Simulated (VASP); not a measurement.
# Ni (P6_3/mmc) in VASP: further runs

The runs below take Ni through single point, with LDA.

Program: VASP 6.6.1. These are calculated values, not measurements. Logs are shortened: lines on timing, memory, paths and dates and some standing lists are left out, and cuts for length are marked.

## Step 1: The cell of the first run

It takes space group P6_3/mmc (No. 194, hexagonal). The conventional cell has a = 2.417 Å, b = 2.417 Å, c = 3.973 Å, α = 90.00°, β = 90.00°, γ = 120.00°. Ni (site symmetry -6m2) has 12 Ni at 2.42 to 2.43 Å within 3.2 Å.

This isn't the form of Ni at room conditions, which is fcc.

## Step 2: Single point, LDA, collinear spin, ferromagnetic start

INCAR

```
PREC = Accurate ; ENCUT = 520
EDIFF = 1E-6 ; ISMEAR = -1
SIGMA = 0.05 ; LREAL = False
LASPH = True ; NELM = 150
ALGO = Normal ; ISIF = 2
LWAVE = False ; LCHARG = False
ISPIN = 2 ; MAGMOM = 0.8 0.8
LORBIT = 11 ; LMAXMIX = 4
GGA = CA ; NBANDS = 21
```

KPOINTS

```
Automatic mesh
0
Gamma
  14 14 8
```

POSCAR

```
Ni
1.0
    2.4173881801      0.0000000000      0.0000000000
   -1.2086940901      2.0935195748      0.0000000000
    0.0000000000      0.0000000000      3.9727704062
Ni
2
Direct
    0.3333333333      0.6666666667      0.2500000000
    0.6666666667      0.3333333333      0.7500000000
```

Potentials or basis: VASP PAW LDA potentials, release 64 (Ni).

Launch:

```
> cat potpaw_LDA.64/Ni/POTCAR > POTCAR
> mpirun -np 1 vasp_std > vasp.out
```

OUTCAR:

```text
PREC = Accurate
   ENCUT = 520
   EDIFF = 1E-6
   ISMEAR = -1
   LREAL = False
   LASPH = True
   NELM = 150
   ISIF = 2
   ISPIN = 2
   LORBIT = 11
   GGA = CA

 ion  position               nearest neighbor table
   1  0.333  0.667  0.250-   2 2.43   2 2.43   2 2.43   2 2.43   2 2.43   2 2.43
   2  0.667  0.333  0.750-   1 2.43   1 2.43   1 2.43   1 2.43   1 2.43   1 2.43

  LATTYP: Found a hexagonal cell.
 ALAT       =     2.4173881801
 C/A-ratio  =     1.6434143423

  Lattice vectors:

 A1 = (   2.4173881801,   0.0000000000,   0.0000000000)
 A2 = (  -1.2086940901,   2.0935195748,   0.0000000000)
 A3 = (   0.0000000000,   0.0000000000,   3.9727704062)

Analysis of symmetry for initial positions (statically):
=====================================================================
 Subroutine PRICEL returns:
 Original cell was already a primitive cell.

 Routine SETGRP: Setting up the symmetry group for a
 hexagonal supercell.

 Subroutine GETGRP returns: Found 24 space group operations
 (whereof 12 operations were pure point group operations)
 out of a pool of 24 trial point group operations.

The static configuration has the point symmetry D_3d.
 The point group associated with its full space group is D_6h.

Analysis of symmetry for dynamics (positions and initial velocities):
=====================================================================
 Subroutine PRICEL returns:
 Original cell was already a primitive cell.

 Routine SETGRP: Setting up the symmetry group for a
 hexagonal supercell.

 Subroutine GETGRP returns: Found 24 space group operations
 (whereof 12 operations were pure point group operations)
 out of a pool of 24 trial point group operations.

The dynamic configuration has the point symmetry D_3d.
 The point group associated with its full space group is D_6h.

Analysis of structural, dynamic, and magnetic symmetry:
=====================================================================
 Subroutine PRICEL returns:
 Original cell was already a primitive cell.

 Routine SETGRP: Setting up the symmetry group for a
 hexagonal supercell.

 Subroutine GETGRP returns: Found 24 space group operations
 (whereof 12 operations were pure point group operations)
 out of a pool of 24 trial point group operations.

The overall configuration has the point symmetry D_3d.
 The point group associated with its full space group is D_6h.

 Subroutine INISYM returns: Found 24 space group operations
 (whereof 12 operations are pure point group operations),
 and found     1 'primitive' translations

----------------------------------------------------------------------------------------

                                     Primitive cell

  volume of cell :      20.1056

  direct lattice vectors                    reciprocal lattice vectors
     2.417388180  0.000000000  0.000000000     0.413669599  0.238832255  0.000000000
    -1.208694090  2.093519575  0.000000000     0.000000000  0.477664509  0.000000000
     0.000000000  0.000000000  3.972770406     0.000000000  0.000000000  0.251713514

  length of vectors
     2.417388180  2.417388180  3.972770406     0.477664509  0.477664509  0.251713514

  position of ions in fractional coordinates (direct lattice)
     0.333333333  0.666666667  0.250000000
     0.666666667  0.333333333  0.750000000

  ion indices of the primitive-cell ions
   primitive index   ion index
                 1           1
                 2           2

----------------------------------------------------------------------------------------

 KPOINTS: Automatic mesh

Automatic generation of k-mesh.
 Grid dimensions read from file:
 generate k-points for:   14   14    8

 Generating k-lattice:

  Cartesian coordinates                     Fractional coordinates (reciprocal lattice)
     0.029547829  0.017059447  0.000000000     0.071428571 -0.000000000  0.000000000
     0.000000000  0.034118894  0.000000000     0.000000000  0.071428571  0.000000000
     0.000000000  0.000000000  0.031464189     0.000000000  0.000000000  0.125000000

  Length of vectors
     0.034118894  0.034118894  0.031464189

  Shift w.r.t. Gamma in fractional coordinates (k-lattice)
     0.000000000  0.000000000  0.000000000

 Subroutine IBZKPT returns following result:
 ===========================================

 Found    120 irreducible k-points:

 Following reciprocal coordinates:
            Coordinates               Weight
  0.000000  0.000000  0.000000      1.000000
  0.071429 -0.000000  0.000000      6.000000
  0.142857  0.000000  0.000000      6.000000
  0.214286 -0.000000  0.000000      6.000000
  0.285714 -0.000000  0.000000      6.000000
  0.357143 -0.000000  0.000000      6.000000
[... 16 lines left out ...]
  0.285714  0.285714  0.000000      6.000000
  0.357143  0.285714  0.000000      6.000000
 [... further k-points ...]
   k-points           NKPTS =    120   k-points in BZ     NKDIM =    120   number of bands    NBANDS=     21
   number of dos      NEDOS =    301   number of ions     NIONS =      2
   total plane-waves  NPLWV =   9720
   dimension x,y,z NGX =    18 NGY =   18 NGZ =   30
   dimension x,y,z NGXF=    36 NGYF=   36 NGZF=   60
   ions per type =               2
   NGX,Y,Z   is equivalent  to a cutoff of  12.38, 12.38, 12.55 a.u.
   NGXF,Y,Z  is equivalent  to a cutoff of  24.76, 24.76, 25.11 a.u.
 SYSTEM =  unknown system
   PREC   = accura    normal or accurate (medium, high low for compatibility)
   ISTART =      0    job   : 0-new  1-cont  2-samecut
   ICHARG =      2    charge: 1-file 2-atom 10-const
   ISPIN  =      2    spin polarized calculation?
   LNONCOLLINEAR =      F non collinear calculations
   LSORBIT =      F    spin-orbit coupling
   LASPH  =      T    aspherical Exc in radial PAW
   ENCUT  =  520.0 eV  38.22 Ry    6.18 a.u.   4.49  4.49  7.39*2*pi/ulx,y,z
   NELM   =    150;   NELMIN=  2; NELMDL= -5     # of ELM steps
   EDIFF  = 0.1E-05   stopping-criterion for ELM
   LREAL  =      F    real-space projection
   EDIFFG = 0.1E-04   stopping-criterion for IOM
   NSW    =      0    number of steps for IOM
   IBRION =     -1    ionic relax: 0-MD 1-quasi-New 2-CG
   NFREE  =      0    steps in history (QN), initial steepest desc. (CG)
   ISIF   =      2    stress and relaxation
   ISYM   =      2    0-nonsym 1-usesym 2-fastsym
   POTIM  = 0.5000    time-step for ionic-motion
   TEBEG  =    0.0;   TEEND  =   0.0 temperature during run
   PSTRESS=    0.0 pullay stress
   NELECT =      20.0000    total number of electrons
   NUPDOWN=      -1.0000    fix difference up-down
   EMIN   =  10.00;   EMAX   =-10.00  energy-range for DOS
   EFERMI =   0.00;   METHOD = LEGACY
   ISMEAR =    -1;   SIGMA  =   0.05  broadening in eV -4-tet -1-fermi 0-gaus
   EFERMI_NEDOS =   21; number of points for ismear=-14 and -15
   IALGO  =     38    algorithm
   IMIX   =      4    mixing-type and parameters
     AMIX     =   0.40;   BMIX     =  1.00
     AMIX_MAG =   1.60;   BMIX_MAG =  1.00
  volume/ion in A,a.u.               =      10.05        67.84
  Fermi-wavevector in a.u.,A,eV,Ry     =   1.634228  3.088242 36.337076  2.670700
  Thomas-Fermi vector in A             =   2.725902
   LORBIT       =     11    0 simple, 1 ext, 2 COOP (PROOUT), +10 PAW based schemes
   GGA     = CA    functional components
   LHFCALC =     F    Hartree Fock is set to
   AEXX    =    0.0000 exact exchange contribution
   IVDW    =     0    specifies the selected vdW correction
   LEPSILON=     F    determine dielectric tensor
   LRPA    =     F    only Hartree local field effects (RPA)
 spin polarized calculation
  energy-cutoff  :      520.00
  volume of cell :       20.11
 maximum number of plane-waves:       557
 NGX is ok and might be reduce to    18

 number of electron      19.9999973 magnetization       1.0715586

 Free energy of the ion-electron system (eV)
  ---------------------------------------------------
  ext. energy  EPLUGINS =         0.00000000
  ---------------------------------------------------
  free energy    TOTEN  =       -13.12235781 eV

  energy without entropy =      -13.08940309  energy(sigma->0) =      -13.10588045

 E-fermi :  10.2212     XC(G=0): -14.0854

 val. band max:       10.2209124245   @ k =   0.0714  -0.0000   0.0000
 cond. band min:      10.2221760389   @ k =   0.2143   0.0714   0.2500
 fundamental gap:      0.0012636144
 Fermi energy:        10.2212217648

 spin component 1

 k-point     1 :       0.0000    0.0000    0.0000
  band No.  band energies     occupation
      1       0.6594      1.00000
      2       4.9898      1.00000
      3       7.6741      1.00000
      4       7.7823      1.00000
      5       7.7823      1.00000
      6       8.0865      1.00000
[... 13 lines left out ...]
     20      37.5692      0.00000
     21      42.3304      0.00000
[... 529 lines left out ...]
 k-point    24 :       0.3571    0.2857    0.0000
  band No.  band energies     occupation
      1       6.0454      1.00000
      2       6.2375      1.00000
      3       6.3207      1.00000
      4       6.6386      1.00000
      5       7.4716      1.00000
      6       7.5683      1.00000
[... 13 lines left out ...]
     20      44.6249      0.00000
     21      47.3552      0.00000

 [... further k-points ...]

 spin component 2

 k-point     1 :       0.0000    0.0000    0.0000
  band No.  band energies     occupation
      1       0.6982      1.00000
      2       5.3089      1.00000
      3       8.1992      1.00000
      4       8.2974      1.00000
      5       8.2974      1.00000
      6       8.6163      1.00000
[... 13 lines left out ...]
     20      37.6924      0.00000
     21      42.4589      0.00000
[... 529 lines left out ...]
 k-point    24 :       0.3571    0.2857    0.0000
  band No.  band energies     occupation
      1       6.4553      1.00000
      2       6.5850      1.00000
      3       6.7049      1.00000
      4       6.9694      1.00000
      5       7.9368      1.00000
      6       8.0286      1.00000
[... 13 lines left out ...]
     20      44.7055      0.00000
     21      47.4355      0.00000

 [... further k-points ...]
[... 5 lines left out ...]
  --------------------------------------------------------------------------------------
  -------------------------------------------------------------------------------------
  Total       -0.0358557     -0.0358557     -0.0170798      0.0000000      0.0000000      0.0000000
  in kB       -2.8572776     -2.8572776     -1.3610589      0.0000000      0.0000000      0.0000000
  external PRESSURE =      -2.3585380 kB  Pullay stress =       0.0000000 kB

 VOLUME and BASIS-vectors are now :
 -----------------------------------------------------------------------------
  energy-cutoff  :      520.00
  volume of cell :       20.11
      direct lattice vectors                 reciprocal lattice vectors
     2.417388180  0.000000000  0.000000000     0.413669599  0.238832255  0.000000000
    -1.208694090  2.093519575  0.000000000     0.000000000  0.477664509  0.000000000
     0.000000000  0.000000000  3.972770406     0.000000000  0.000000000  0.251713514

 POSITION                                       TOTAL-FORCE (eV/Angst)
 -----------------------------------------------------------------------------------
     -0.00000      1.39568      0.99319        -0.000000      0.000000      0.000000
      1.20869      0.69784      2.97958         0.000000     -0.000000      0.000000
 -----------------------------------------------------------------------------------
    total drift:                               -0.000000      0.000000     -0.000000

  FREE ENERGIE OF THE ION-ELECTRON SYSTEM (eV)
  ---------------------------------------------------
  free  energy   TOTEN  =       -13.1223578067 eV

  energy  without entropy=      -13.0894030852  energy(sigma->0) =      -13.10588045

 total charge

# of ion       s       p       d       tot
------------------------------------------
    1        0.532   0.568   8.373   9.473
    2        0.532   0.568   8.373   9.473
--------------------------------------------------
tot          1.064   1.136  16.746  18.946

 magnetization (x)

# of ion       s       p       d       tot
------------------------------------------
    1       -0.005  -0.019   0.560   0.536
    2       -0.005  -0.019   0.560   0.536
--------------------------------------------------
tot         -0.010  -0.038   1.121   1.073
```

It took 47 s on 1 thread of AMD EPYC 9R45 (Zen 5), shared host; peak memory 0.14 GiB.

Results:

```
Free energy                                           : -13.1224 eV
Pressure                                              : -0.2 GPa
Net moment                                            : 1.07 μB per cell
Site moments                                          : Ni +0.54 μB
Valence electrons inside the program's atomic spheres : Ni 9.47
```

Stress tensor (GPa, compression positive):
```
-0.29  0.00  0.00
 0.00 -0.29  0.00
 0.00  0.00 -0.14
```

Levels at points of the mesh, in eV from the Fermi level:
Spin up:
| k point | band 8 | band 9 | band 10 | band 11 | band 12 | band 13 |
| --- | --- | --- | --- | --- | --- | --- |
| (0.00, 0.00, 0.00) | -1.66 | -1.66 | -0.59 | -0.59 | -0.49 | 6.23 |
| (0.50, 0.00, 0.00) | -0.46 | -0.39 | -0.32 | 1.38 | 3.41 | 9.85 |
| (0.00, 0.00, 0.50) | -2.48 | -0.92 | -0.92 | -0.92 | -0.92 | 15.11 |
| (0.50, 0.00, 0.50) | -0.93 | -0.37 | -0.37 | 1.53 | 1.53 | 7.46 |
Spin down:
```tsv
k point	band 6	band 7	band 8	band 9	band 10	band 11	band 12	band 13	band 14	band 15
(0.00, 0.00, 0.00)	-1.60	-1.60	-1.12	-1.12	-0.45	-0.02	-0.02	6.56	23.39	25.96
(0.50, 0.00, 0.00)	-1.95	-1.59	0.13	0.19	0.27	1.77	3.73	10.00	10.61	13.35
(0.00, 0.00, 0.50)	-1.97	-1.97	-1.97	-0.35	-0.35	-0.35	-0.35	15.27	15.27	24.12
(0.50, 0.00, 0.50)	-1.03	-0.47	-0.47	0.22	0.22	1.72	1.72	7.75	7.75	19.29
```

[end of part 1 of 2]
